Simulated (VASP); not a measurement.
# Ta2N (P-31m) in VASP: notebook

Ta2N is run at these levels: PBE; tasks: single point.

Everything below comes from runs of VASP 6.6.1. Logs are shortened: lines on timing, memory, paths and dates and some standing lists are left out, and cuts for length are marked.

### 1 The cell of the first run

Symmetry: P-31m, No. 162, trigonal system. The conventional cell has a = 5.464 Å, b = 5.464 Å, c = 4.688 Å, α = 90.00°, β = 90.00°, γ = 120.00°. Within 2.8 Å of Ta (site symmetry m) lie 3 N at 2.08 to 2.38 Å and 2 Ta at 2.66 to 2.71 Å. Within 2.8 Å of N (site symmetry 32) lie 6 Ta at 2.08 Å. Within 3.1 Å of N (site symmetry -3m) lie 6 Ta at 2.38 Å.

### 2 Single point, PBE

File INCAR:

```
SYSTEM = Ta2N
PREC = Accurate
ENCUT = 520
EDIFF = 1E-6
ISMEAR = 0
SIGMA = 0.15
LREAL = .FALSE.
LASPH = .TRUE.
NELM = 100
ALGO = Normal
ISIF = 2
LWAVE = .FALSE.
LCHARG = .FALSE.
GGA = PE
NBANDS = 50
```

File KPOINTS:

```
regular mesh
0
G
  9 9 8
  0 0 0
```

File POSCAR:

```
Ta2N
1.0
    5.4639445277      0.0000000000      0.0000000000
   -2.7319722638      4.7319147659      0.0000000000
    0.0000000000      0.0000000000      4.6875180103
Ta N
6 3
Direct
    0.6200274626      0.6200274626      0.7528547364
    0.0000000000      0.3799725374      0.7528547364
    0.3799725374      0.0000000000      0.7528547364
    0.3799725374      0.3799725374      0.2471452636
    0.0000000000      0.6200274626      0.2471452636
    0.6200274626      0.0000000000      0.2471452636
    0.6666666667      0.3333333333      0.5000000000
    0.3333333333      0.6666666667      0.5000000000
    0.0000000000      0.0000000000      0.0000000000
```

Potentials or basis: VASP PAW PBE potentials, release 64 (Ta_pv, N).

The run is started by

```bash
$ cat potpaw_PBE.64/Ta_pv/POTCAR potpaw_PBE.64/N/POTCAR > POTCAR
$ mpirun -np 1 vasp_std > vasp.out
```

OUTCAR:

```text
SYSTEM = Ta2N
   PREC = Accurate
   ENCUT = 520
   EDIFF = 1E-6
   ISMEAR = 0
   LREAL = .FALSE.
   LASPH = .TRUE.
   NELM = 100
   ISIF = 2
   GGA = PE

 ion  position               nearest neighbor table
   1  0.620  0.620  0.753-   8 2.08   7 2.08   9 2.38   4 2.66   4 2.71   2 2.96   3 2.96   2 2.96
                             3 2.96   5 3.11   6 3.11   5 3.15   6 3.15   3 3.60   2 3.60
   2  0.000  0.380  0.753-   7 2.08   8 2.08   9 2.38   5 2.66   5 2.71   1 2.96   1 2.96   3 2.96
                             3 2.96   4 3.11   6 3.11   4 3.15   6 3.15   3 3.60   1 3.60
   3  0.380  0.000  0.753-   8 2.08   7 2.08   9 2.38   6 2.66   6 2.71   1 2.96   1 2.96   2 2.96
                             2 2.96   4 3.11   5 3.11   4 3.15   5 3.15   2 3.60   1 3.60
   4  0.380  0.380  0.247-   7 2.08   8 2.08   9 2.38   1 2.66   1 2.71   5 2.96   6 2.96   5 2.96
                             6 2.96   2 3.11   3 3.11   2 3.15   3 3.15   6 3.60   5 3.60
   5  0.000  0.620  0.247-   8 2.08   7 2.08   9 2.38   2 2.66   2 2.71   4 2.96   4 2.96   6 2.96
                             6 2.96   1 3.11   3 3.11   1 3.15   3 3.15   6 3.60   4 3.60
   6  0.620  0.000  0.247-   7 2.08   8 2.08   9 2.38   3 2.66   3 2.71   4 2.96   4 2.96   5 2.96
                             5 2.96   1 3.11   2 3.11   1 3.15   2 3.15   5 3.60   4 3.60
   7  0.667  0.333  0.500-   2 2.08   6 2.08   5 2.08   3 2.08   4 2.08   1 2.08
   8  0.333  0.667  0.500-   5 2.08   3 2.08   2 2.08   6 2.08   1 2.08   4 2.08
   9  0.000  0.000  0.000-   3 2.38   6 2.38   5 2.38   2 2.38   1 2.38   4 2.38

  LATTYP: Found a hexagonal cell.
 ALAT       =     5.4639445277
 C/A-ratio  =     0.8579000000

  Lattice vectors:

 A1 = (   5.4639445277,   0.0000000000,   0.0000000000)
 A2 = (  -2.7319722638,   4.7319147659,   0.0000000000)
 A3 = (   0.0000000000,   0.0000000000,   4.6875180103)

Analysis of symmetry for initial positions (statically):
=====================================================================
 Subroutine PRICEL returns:
 Original cell was already a primitive cell.

 Routine SETGRP: Setting up the symmetry group for a
 hexagonal supercell.

 Subroutine GETGRP returns: Found 12 space group operations
 (whereof 12 operations were pure point group operations)
 out of a pool of 24 trial point group operations.

The static configuration has the point symmetry D_3d.

Analysis of symmetry for dynamics (positions and initial velocities):
=====================================================================
 Subroutine PRICEL returns:
 Original cell was already a primitive cell.

 Routine SETGRP: Setting up the symmetry group for a
 hexagonal supercell.

 Subroutine GETGRP returns: Found 12 space group operations
 (whereof 12 operations were pure point group operations)
 out of a pool of 24 trial point group operations.

The dynamic configuration has the point symmetry D_3d.

 Subroutine INISYM returns: Found 12 space group operations
 (whereof 12 operations are pure point group operations),
 and found     1 'primitive' translations

----------------------------------------------------------------------------------------

                                     Primitive cell

  volume of cell :     121.1954

  direct lattice vectors                    reciprocal lattice vectors
     5.463944528  0.000000000  0.000000000     0.183017963  0.105665470  0.000000000
    -2.731972264  4.731914766  0.000000000     0.000000000  0.211330941  0.000000000
     0.000000000  0.000000000  4.687518010     0.000000000  0.000000000  0.213332514

  length of vectors
     5.463944528  5.463944528  4.687518010     0.211330941  0.211330941  0.213332514

  position of ions in fractional coordinates (direct lattice)
     0.620027463  0.620027463  0.752854736
     0.000000000  0.379972537  0.752854736
     0.379972537  0.000000000  0.752854736
     0.379972537  0.379972537  0.247145264
     0.000000000  0.620027463  0.247145264
     0.620027463  0.000000000  0.247145264
     0.666666667  0.333333333  0.500000000
     0.333333333  0.666666667  0.500000000
     0.000000000  0.000000000  0.000000000

  ion indices of the primitive-cell ions
   primitive index   ion index
                 1           1
                 2           2
                 3           3
                 4           4
                 5           5
                 6           6
                 7           7
                 8           8
                 9           9

----------------------------------------------------------------------------------------

 KPOINTS: regular mesh

Automatic generation of k-mesh.
 Grid dimensions read from file:
 generate k-points for:    9    9    8

 Generating k-lattice:

  Cartesian coordinates                     Fractional coordinates (reciprocal lattice)
     0.020335329  0.011740608  0.000000000     0.111111111  0.000000000  0.000000000
     0.000000000  0.023481216  0.000000000     0.000000000  0.111111111  0.000000000
     0.000000000  0.000000000  0.026666564     0.000000000  0.000000000  0.125000000

  Length of vectors
     0.023481216  0.023481216  0.026666564

  Shift w.r.t. Gamma in fractional coordinates (k-lattice)
     0.000000000  0.000000000  0.000000000

 Subroutine IBZKPT returns following result:
 ===========================================

 Found     81 irreducible k-points:

 Following reciprocal coordinates:
            Coordinates               Weight
  0.000000  0.000000  0.000000      1.000000
  0.111111 -0.000000  0.000000      6.000000
  0.222222 -0.000000  0.000000      6.000000
  0.333333  0.000000  0.000000      6.000000
  0.444444 -0.000000  0.000000      6.000000
  0.111111  0.111111  0.000000      6.000000
[... 16 lines left out ...]
 -0.111111  0.444444  0.125000     12.000000
  0.444444  0.111111  0.125000      6.000000
 [... further k-points ...]
   k-points           NKPTS =     81   k-points in BZ     NKDIM =     81   number of bands    NBANDS=     50
   number of dos      NEDOS =    301   number of ions     NIONS =      9
   total plane-waves  NPLWV =  63504
   dimension x,y,z NGX =    42 NGY =   42 NGZ =   36
   dimension x,y,z NGXF=    84 NGYF=   84 NGZF=   72
   ions per type =               6   3
   NGX,Y,Z   is equivalent  to a cutoff of  12.78, 12.78, 12.77 a.u.
   NGXF,Y,Z  is equivalent  to a cutoff of  25.56, 25.56, 25.54 a.u.
 SYSTEM =  Ta2N
   PREC   = accura    normal or accurate (medium, high low for compatibility)
   ISTART =      0    job   : 0-new  1-cont  2-samecut
   ICHARG =      2    charge: 1-file 2-atom 10-const
   ISPIN  =      1    spin polarized calculation?
   LNONCOLLINEAR =      F non collinear calculations
   LSORBIT =      F    spin-orbit coupling
   LASPH  =      T    aspherical Exc in radial PAW
   ENCUT  =  520.0 eV  38.22 Ry    6.18 a.u.  10.16 10.16  8.72*2*pi/ulx,y,z
   NELM   =    100;   NELMIN=  2; NELMDL= -5     # of ELM steps
   EDIFF  = 0.1E-05   stopping-criterion for ELM
   LREAL  =      F    real-space projection
   EDIFFG = 0.1E-04   stopping-criterion for IOM
   NSW    =      0    number of steps for IOM
   IBRION =     -1    ionic relax: 0-MD 1-quasi-New 2-CG
   NFREE  =      0    steps in history (QN), initial steepest desc. (CG)
   ISIF   =      2    stress and relaxation
   ISYM   =      2    0-nonsym 1-usesym 2-fastsym
   POTIM  = 0.5000    time-step for ionic-motion
   TEBEG  =    0.0;   TEEND  =   0.0 temperature during run
   PSTRESS=    0.0 pullay stress
   NELECT =      81.0000    total number of electrons
   NUPDOWN=      -1.0000    fix difference up-down
   EMIN   =  10.00;   EMAX   =-10.00  energy-range for DOS
   EFERMI =   0.00;   METHOD = LEGACY
   ISMEAR =     0;   SIGMA  =   0.15  broadening in eV -4-tet -1-fermi 0-gaus
   EFERMI_NEDOS =   21; number of points for ismear=-14 and -15
   IALGO  =     38    algorithm
   IMIX   =      4    mixing-type and parameters
     AMIX     =   0.40;   BMIX     =  1.00
     AMIX_MAG =   1.60;   BMIX_MAG =  1.00
  volume/ion in A,a.u.               =      13.47        90.87
  Fermi-wavevector in a.u.,A,eV,Ry     =   1.431334  2.704830 27.874505  2.048718
  Thomas-Fermi vector in A             =   2.551082
   LORBIT       =      0    0 simple, 1 ext, 2 COOP (PROOUT), +10 PAW based schemes
   GGA     = PE    functional components
   LHFCALC =     F    Hartree Fock is set to
   AEXX    =    0.0000 exact exchange contribution
   IVDW    =     0    specifies the selected vdW correction
   LEPSILON=     F    determine dielectric tensor
   LRPA    =     F    only Hartree local field effects (RPA)
 non-spin polarized calculation
 Gauss-broadening in eV      SIGMA  =   0.15
  energy-cutoff  :      520.00
  volume of cell :      121.20
 maximum number of plane-waves:      3287
 NGX is ok and might be reduce to    42

 number of electron      80.9999988 magnetization

 Free energy of the ion-electron system (eV)
  ---------------------------------------------------
  ext. energy  EPLUGINS =         0.00000000
  ---------------------------------------------------
  free energy    TOTEN  =       -99.51572921 eV

  energy without entropy =      -99.46219216  energy(sigma->0) =      -99.48896069

 E-fermi :   6.9581     XC(G=0): -12.8241

 val. band max:        6.9560571944   @ k =   0.1111  -0.0000   0.2500
 cond. band min:       6.9613725189   @ k =   0.2222   0.1111   0.3750
 fundamental gap:      0.0053153245
 Fermi energy:         6.9580745570

 k-point     1 :       0.0000    0.0000    0.0000
  band No.  band energies     occupation
      1     -28.4695      2.00000
      2     -28.3729      2.00000
      3     -28.0227      2.00000
      4     -28.0227      2.00000
      5     -27.8307      2.00000
      6     -27.7336      2.00000
[... 42 lines left out ...]
     49       9.7331      0.00000
     50       9.7331      0.00000
[... 1217 lines left out ...]
     49      10.1834      0.00000
     50      10.4562      0.00000

 [... further k-points ...]

------------------------ aborting loop because EDIFF is reached ----------------------------------------

  FORCE on cell =-STRESS in cart. coord.  units (eV):
  Direction    XX          YY          ZZ          XY          YZ          ZX
  --------------------------------------------------------------------------------------
  -------------------------------------------------------------------------------------
  Total        7.9864565      7.9864565     24.2565092      0.0000000      0.0000000      0.0000000
  in kB      105.5792492    105.5792492    320.6658703      0.0000000      0.0000000      0.0000000
  external PRESSURE =     177.2747896 kB  Pullay stress =       0.0000000 kB

 VOLUME and BASIS-vectors are now :
 -----------------------------------------------------------------------------
  energy-cutoff  :      520.00
  volume of cell :      121.20
      direct lattice vectors                 reciprocal lattice vectors
     5.463944528  0.000000000  0.000000000     0.183017963  0.105665470  0.000000000
    -2.731972264  4.731914766  0.000000000     0.000000000  0.211330941  0.000000000
     0.000000000  0.000000000  4.687518010     0.000000000  0.000000000  0.213332514

 POSITION                                       TOTAL-FORCE (eV/Angst)
 -----------------------------------------------------------------------------------
      1.69390      2.93392      3.52902         2.688929      4.657362      2.051483
     -1.03807      1.79800      3.52902         2.688929     -4.657362      2.051483
      2.07615      0.00000      3.52902        -5.377859     -0.000000      2.051483
      1.03807      1.79800      1.15850        -2.688929     -4.657362     -2.051483
     -1.69390      2.93392      1.15850        -2.688929      4.657362     -2.051483
      3.38780      0.00000      1.15850         5.377859     -0.000000     -2.051483
      2.73197      1.57730      2.34376        -0.000000     -0.000000     -0.000000
     -0.00000      3.15461      2.34376         0.000000     -0.000000      0.000000
      0.00000      0.00000      0.00000         0.000000     -0.000000      0.000000
 -----------------------------------------------------------------------------------
    total drift:                                0.000000      0.000000     -0.000000

  FREE ENERGIE OF THE ION-ELECTRON SYSTEM (eV)
  ---------------------------------------------------
  free  energy   TOTEN  =       -99.5157292148 eV

  energy  without entropy=      -99.4621921595  energy(sigma->0) =      -99.48896069
```

It took 13 min on 1 thread of Intel Xeon 8259CL, shared host; peak memory 0.45 GiB.

Results:

- Free energy: -99.5157 eV
- Pressure: 17.7 GPa
- Largest force: 5.756 eV/Å
- Band gap on the k mesh: zero (an odd number of electrons rules out a gap without spin polarisation)

Forces in eV/Å, atoms in the order of the input:
```
Ta   2.689  4.657  2.051
Ta   2.689 -4.657  2.051
Ta  -5.378  0.000  2.051
Ta  -2.689 -4.657 -2.051
Ta  -2.689  4.657 -2.051
Ta   5.378  0.000 -2.051
N    0.000  0.000  0.000
N    0.000  0.000  0.000
N    0.000  0.000  0.000
```

Stress tensor (GPa, compression positive):
```
10.56  0.00  0.00
 0.00 10.56  0.00
 0.00  0.00 32.07
```

Levels at points of the mesh, in eV from the Fermi level:
| k point | band 39 | band 40 | band 41 | band 42 | band 43 | band 44 |
| --- | --- | --- | --- | --- | --- | --- |
| (0.00, 0.00, 0.00) | -0.54 | -0.41 | -0.41 | -0.20 | 0.64 | 0.92 |
| (0.00, 0.00, 0.50) | -0.58 | -0.25 | 0.00 | 0.00 | 0.31 | 1.43 |

Caveat: the stress differs along the axes, from 11 to 32 GPa; spin-orbit coupling is left out, which moves the levels of the heavy elements; forces of over 1 eV/Å act on the atoms, so gaps and moduli don't describe the material at rest.

(Continued in part 2 of 2.)

The gap in the log of VASP goes by the Fermi energy; the results here count the filled bands.